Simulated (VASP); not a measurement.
# W (Im-3m) in VASP: single point with PBEsol

Aim: the single point of W with PBEsol.

All numbers are computed with VASP 6.6.1; they aren't measurements. Logs are shortened: lines on timing, memory, paths and dates and some standing lists are left out, and cuts for length are marked.

### Step 1. The cell of the first run

The structure is cubic, space group Im-3m (No. 229). The conventional cell has a = 3.155 Å, b = 3.155 Å, c = 3.155 Å, α = 90.00°, β = 90.00°, γ = 90.00°. W (site symmetry m-3m) has 14 W at 2.73 to 3.15 Å within 3.6 Å.

### Step 2. Single point, PBEsol

File INCAR:

```
PREC     = Accurate       # precision mode
ENCUT    = 500            # plane-wave cutoff, eV
EDIFF    = 1E-6           # SCF threshold, eV
ISMEAR   = 0              # smearing method
SIGMA    = 0.1            # smearing width, eV
LREAL    = False          # projectors in reciprocal space
LASPH    = True           # aspherical terms in the spheres
NELM     = 120            # most SCF steps
ALGO     = Normal         # electronic algorithm
ISIF     = 2              # what is computed and relaxed
LWAVE    = False          # write WAVECAR
LCHARG   = False          # write CHGCAR
GGA      = PS             # functional
NBANDS   = 13             # bands
GGA_COMPAT= False
```

File KPOINTS:

```
Automatic mesh
0
Gamma
  18 18 18
```

File POSCAR:

```
W
1.0
   -1.5772640235      1.5772640235      1.5772640235
    1.5772640235     -1.5772640235      1.5772640235
    1.5772640235      1.5772640235     -1.5772640235
W
1
Direct
    0.0000000000      0.0000000000      0.0000000000
```

Potentials or basis: VASP PAW PBE potentials, release 64 (W_sv).

Launch:

```sh
cat potpaw_PBE.64/W_sv/POTCAR > POTCAR
mpirun -np 1 vasp_std > vasp.out
```

OUTCAR:

```text
PREC = Accurate
   ENCUT = 500
   EDIFF = 1E-6
   ISMEAR = 0
   LREAL = False
   LASPH = True
   NELM = 120
   ISIF = 2
   GGA = PS

 ion  position               nearest neighbor table
   1  0.000  0.000  0.000-

  LATTYP: Found a body centered cubic cell.
 ALAT       =     3.1545280470

  Lattice vectors:

 A1 = (  -1.5772640235,   1.5772640235,   1.5772640235)
 A2 = (   1.5772640235,  -1.5772640235,   1.5772640235)
 A3 = (   1.5772640235,   1.5772640235,  -1.5772640235)

Analysis of symmetry for initial positions (statically):
=====================================================================
 Subroutine PRICEL returns:
 Original cell was already a primitive cell.

 Routine SETGRP: Setting up the symmetry group for a
 body centered cubic supercell.

 Subroutine GETGRP returns: Found 48 space group operations
 (whereof 48 operations were pure point group operations)
 out of a pool of 48 trial point group operations.

The static configuration has the point symmetry O_h .

Analysis of symmetry for dynamics (positions and initial velocities):
=====================================================================
 Subroutine PRICEL returns:
 Original cell was already a primitive cell.

 Routine SETGRP: Setting up the symmetry group for a
 body centered cubic supercell.

 Subroutine GETGRP returns: Found 48 space group operations
 (whereof 48 operations were pure point group operations)
 out of a pool of 48 trial point group operations.

The dynamic configuration has the point symmetry O_h .

 Subroutine INISYM returns: Found 48 space group operations
 (whereof 48 operations are pure point group operations),
 and found     1 'primitive' translations

----------------------------------------------------------------------------------------

                                     Primitive cell

  volume of cell :      15.6954

  direct lattice vectors                    reciprocal lattice vectors
    -1.577264023  1.577264023  1.577264023     0.000000000  0.317004631  0.317004631
     1.577264023 -1.577264023  1.577264023     0.317004631  0.000000000  0.317004631
     1.577264023  1.577264023 -1.577264023     0.317004631  0.317004631  0.000000000

  length of vectors
     2.731901426  2.731901426  2.731901426     0.448312249  0.448312249  0.448312249

  position of ions in fractional coordinates (direct lattice)
     0.000000000  0.000000000  0.000000000

  ion indices of the primitive-cell ions
   primitive index   ion index
                 1           1

----------------------------------------------------------------------------------------

 KPOINTS: Automatic mesh

Automatic generation of k-mesh.
 Grid dimensions read from file:
 generate k-points for:   18   18   18

 Generating k-lattice:

  Cartesian coordinates                     Fractional coordinates (reciprocal lattice)
     0.000000000  0.017611368  0.017611368     0.055555556  0.000000000  0.000000000
     0.017611368  0.000000000  0.017611368     0.000000000  0.055555556  0.000000000
     0.017611368  0.017611368  0.000000000     0.000000000  0.000000000  0.055555556

  Length of vectors
     0.024906236  0.024906236  0.024906236

  Shift w.r.t. Gamma in fractional coordinates (k-lattice)
     0.000000000  0.000000000  0.000000000

 Subroutine IBZKPT returns following result:
 ===========================================

 Found    195 irreducible k-points:

 Following reciprocal coordinates:
            Coordinates               Weight
  0.000000  0.000000  0.000000      1.000000
  0.055556  0.000000  0.000000     12.000000
  0.111111  0.000000  0.000000     12.000000
  0.166667  0.000000  0.000000     12.000000
  0.222222  0.000000  0.000000     12.000000
  0.277778  0.000000  0.000000     12.000000
[... 16 lines left out ...]
  0.333333  0.111111  0.000000     48.000000
  0.388889  0.111111  0.000000     48.000000
 [... further k-points ...]
   k-points           NKPTS =    195   k-points in BZ     NKDIM =    195   number of bands    NBANDS=     13
   number of dos      NEDOS =    301   number of ions     NIONS =      1
   total plane-waves  NPLWV =   8000
   dimension x,y,z NGX =    20 NGY =   20 NGZ =   20
   dimension x,y,z NGXF=    40 NGYF=   40 NGZF=   40
   ions per type =               1
   NGX,Y,Z   is equivalent  to a cutoff of  12.17, 12.17, 12.17 a.u.
   NGXF,Y,Z  is equivalent  to a cutoff of  24.34, 24.34, 24.34 a.u.
 SYSTEM =  unknown system
   PREC   = accura    normal or accurate (medium, high low for compatibility)
   ISTART =      0    job   : 0-new  1-cont  2-samecut
   ICHARG =      2    charge: 1-file 2-atom 10-const
   ISPIN  =      1    spin polarized calculation?
   LNONCOLLINEAR =      F non collinear calculations
   LSORBIT =      F    spin-orbit coupling
   LASPH  =      T    aspherical Exc in radial PAW
   ENCUT  =  500.0 eV  36.75 Ry    6.06 a.u.   4.98  4.98  4.98*2*pi/ulx,y,z
   NELM   =    120;   NELMIN=  2; NELMDL= -5     # of ELM steps
   EDIFF  = 0.1E-05   stopping-criterion for ELM
   LREAL  =      F    real-space projection
   EDIFFG = 0.1E-04   stopping-criterion for IOM
   NSW    =      0    number of steps for IOM
   IBRION =     -1    ionic relax: 0-MD 1-quasi-New 2-CG
   NFREE  =      0    steps in history (QN), initial steepest desc. (CG)
   ISIF   =      2    stress and relaxation
   ISYM   =      2    0-nonsym 1-usesym 2-fastsym
   POTIM  = 0.5000    time-step for ionic-motion
   TEBEG  =    0.0;   TEEND  =   0.0 temperature during run
   PSTRESS=    0.0 pullay stress
   NELECT =      14.0000    total number of electrons
   NUPDOWN=      -1.0000    fix difference up-down
   EMIN   =  10.00;   EMAX   =-10.00  energy-range for DOS
   EFERMI =   0.00;   METHOD = LEGACY
   ISMEAR =     0;   SIGMA  =   0.10  broadening in eV -4-tet -1-fermi 0-gaus
   EFERMI_NEDOS =   21; number of points for ismear=-14 and -15
   IALGO  =     38    algorithm
   IMIX   =      4    mixing-type and parameters
     AMIX     =   0.40;   BMIX     =  1.00
     AMIX_MAG =   1.60;   BMIX_MAG =  1.00
  volume/ion in A,a.u.               =      15.70       105.92
  Fermi-wavevector in a.u.,A,eV,Ry     =   1.575892  2.978004 33.789192  2.483436
  Thomas-Fermi vector in A             =   2.676807
   LORBIT       =      0    0 simple, 1 ext, 2 COOP (PROOUT), +10 PAW based schemes
   GGA     = PS    functional components
   LHFCALC =     F    Hartree Fock is set to
   AEXX    =    0.0000 exact exchange contribution
   IVDW    =     0    specifies the selected vdW correction
   LEPSILON=     F    determine dielectric tensor
   LRPA    =     F    only Hartree local field effects (RPA)
 non-spin polarized calculation
 Gauss-broadening in eV      SIGMA  =   0.10
  energy-cutoff  :      500.00
  volume of cell :       15.70
 maximum number of plane-waves:       418
   NGX =  9   NGY =  9   NGZ =  9

 number of electron      14.0000005 magnetization

 Free energy of the ion-electron system (eV)
  ---------------------------------------------------
  ext. energy  EPLUGINS =         0.00000000
  ---------------------------------------------------
  free energy    TOTEN  =       -13.80149409 eV

  energy without entropy =      -13.79806013  energy(sigma->0) =      -13.79977711

 E-fermi :  11.4105     XC(G=0): -13.8170

 val. band max:       11.4020057436   @ k =  -0.1667   0.1667   0.0556
 cond. band min:      11.4113296610   @ k =  -0.2778   0.3333   0.2222
 fundamental gap:      0.0093239175
 Fermi energy:        11.4104796856

 k-point     1 :       0.0000    0.0000    0.0000
  band No.  band energies     occupation
      1     -62.7125      2.00000
      2     -26.2556      2.00000
      3     -26.2556      2.00000
      4     -26.2556      2.00000
      5       1.7103      2.00000
      6      10.1681      2.00000
      7      10.1682      2.00000
      8      10.1682      2.00000
      9      13.6786      0.00000
     10      13.6786      0.00000
     11      25.9824      0.00000
     12      25.9824      0.00000
     13      25.9824      0.00000

 k-point     2 :       0.0556    0.0000    0.0000
  band No.  band energies     occupation
      1     -62.7083      2.00000
      2     -26.2994      2.00000
      3     -26.2692      2.00000
      4     -26.2558      2.00000
      5       1.8624      2.00000
      6      10.0749      2.00000
      7      10.1476      2.00000
      8      10.3148      2.00000
      9      13.5274      0.00000
     10      13.6793      0.00000
     11      26.1140      0.00000
     12      26.2406      0.00000
     13      26.3620      0.00000

 k-point     3 :       0.1111    0.0000    0.0000
  band No.  band energies     occupation
      1     -62.6962      2.00000
      2     -26.4241      2.00000
      3     -26.3081      2.00000
      4     -26.2565      2.00000
      5       2.3015      2.00000
      6       9.8176      2.00000
      7      10.0579      2.00000
      8      10.7500      2.00000
      9      13.2051      0.00000
     10      13.6889      0.00000
     11      26.4459      0.00000
     12      26.9912      0.00000
     13      27.3333      0.00000
[... 305 lines left out ...]
 k-point    23 :       0.3333    0.1111    0.0000
  band No.  band energies     occupation
      1     -62.5832      2.00000
      2     -27.4187      2.00000
      3     -26.6808      2.00000
      4     -26.3211      2.00000
      5       5.5232      2.00000
      6       8.0973      2.00000
      7      10.1042      2.00000
      8      13.3753      0.00000
      9      14.5727      0.00000
     10      16.8881      0.00000
     11      23.5556      0.00000
     12      24.8733      0.00000
     13      29.4180      0.00000

 k-point    24 :       0.3889    0.1111    0.0000
  band No.  band energies     occupation
      1     -62.5716      2.00000
      2     -27.5101      2.00000
      3     -26.7260      2.00000
      4     -26.3227      2.00000
      5       5.5120      2.00000
      6       7.9540      2.00000
      7      10.8498      2.00000
      8      13.4595      0.00000
      9      14.8107      0.00000
     10      17.9528      0.00000
     11      22.4705      0.00000
     12      24.0530      0.00000
     13      28.3903      0.00000

 [... further k-points ...]

------------------------ aborting loop because EDIFF is reached ----------------------------------------

  FORCE on cell =-STRESS in cart. coord.  units (eV):
  Direction    XX          YY          ZZ          XY          YZ          ZX
  --------------------------------------------------------------------------------------
  -------------------------------------------------------------------------------------
  Total        0.0568839      0.0568839      0.0568839     -0.0000000     -0.0000000      0.0000000
  in kB        5.8066667      5.8066667      5.8066667     -0.0000000     -0.0000000      0.0000000
  external PRESSURE =       5.8066667 kB  Pullay stress =       0.0000000 kB

 VOLUME and BASIS-vectors are now :
 -----------------------------------------------------------------------------
  energy-cutoff  :      500.00
  volume of cell :       15.70
      direct lattice vectors                 reciprocal lattice vectors
    -1.577264023  1.577264023  1.577264023     0.000000000  0.317004631  0.317004631
     1.577264023 -1.577264023  1.577264023     0.317004631  0.000000000  0.317004631
     1.577264023  1.577264023 -1.577264023     0.317004631  0.317004631  0.000000000

 POSITION                                       TOTAL-FORCE (eV/Angst)
 -----------------------------------------------------------------------------------
      0.00000      0.00000      0.00000         0.000000      0.000000     -0.000000
 -----------------------------------------------------------------------------------
    total drift:                                0.000000     -0.000000      0.000000

  FREE ENERGIE OF THE ION-ELECTRON SYSTEM (eV)
  ---------------------------------------------------
  free  energy   TOTEN  =       -13.8014940907 eV

  energy  without entropy=      -13.7980601285  energy(sigma->0) =      -13.79977711
```

Wall time 27 s (1 thread of Intel Xeon 8481C, shared host); peak memory 0.15 GiB.

What came out:

```yaml
Free_energy: -13.8015 eV
Pressure: 0.6 GPa
Band_gap_on_the_k_mesh: zero (bands 7 and 8 overlap by 6.50 eV)
```

Caveat: the PAW data sets were made with another functional, which shifts forces and pressure a little; spin-orbit coupling is left out, which moves the levels of the heavy elements.
